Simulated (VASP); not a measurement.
SrIrO3:

```
Sr Ir O
1.0
     3.99805    0.00000    0.00000
     0.00000    3.99805    0.00000
     0.00000    0.00000    3.99805
Sr Ir O
1 1 3
Cartesian
  0.0000 0.0000 0.0000
  1.9990 1.9990 1.9990
  1.9990 1.9990 0.0000
  1.9990 0.0000 1.9990
  0.0000 1.9990 1.9990
```

| Quantity | Value |
| --- | --- |
| Program | VASP 6.6.1 |
| Task | relaxation of cell and atoms |
| Functional | LDA |
| Potentials or basis | VASP PAW LDA potentials, release 64 (Sr_sv, Ir, O) |
| Cutoff | 600 eV |
| k mesh | 5 × 5 × 5 |
| Occupations | fermi-dirac, width 0.15 eV |
| Spin | no spin polarisation |

At the start: pressure -9.8 GPa; volume 12.78 Å³/atom.

Q: How do energy, volume and symmetry change on relaxing?

A: Over 4 steps the energy falls by 22.1 meV/atom and the volume is 12.10 Å³/atom (-5.4 %); space group Pm-3m (No. 221, to 0.1 Å) before and after.

Step by step:
```csv
step,energy change (eV),largest force (eV/Å),pressure (GPa),volume (Å³)
1,0.0000,0.0000,-9.82,63.91
2,0.0409,0.0000,14.37,56.93
3,-0.1103,0.0000,-0.14,60.54
4,-0.1104,0.0000,0.08,60.48
```

Final structure:
```
Sr Ir O
1.0
     3.92518    0.00000    0.00000
     0.00000    3.92518    0.00000
     0.00000    0.00000    3.92518
Sr Ir O
1 1 3
Cartesian
  0.0000 0.0000 0.0000
  1.9626 1.9626 1.9626
  1.9626 1.9626 0.0000
  1.9626 0.0000 1.9626
  0.0000 1.9626 1.9626
```

Caveat: an odd number of electrons without spin polarisation forces a metal; a magnetic or distorted state may lie lower.

Time and hardware: the LDA cell relaxation behind this (5 atoms in its input) took 21 s of wall time on one MPI rank of Intel Xeon 8481C. Command: `mpirun -np 1 vasp_std > vasp.out`. The host was shared with other jobs.
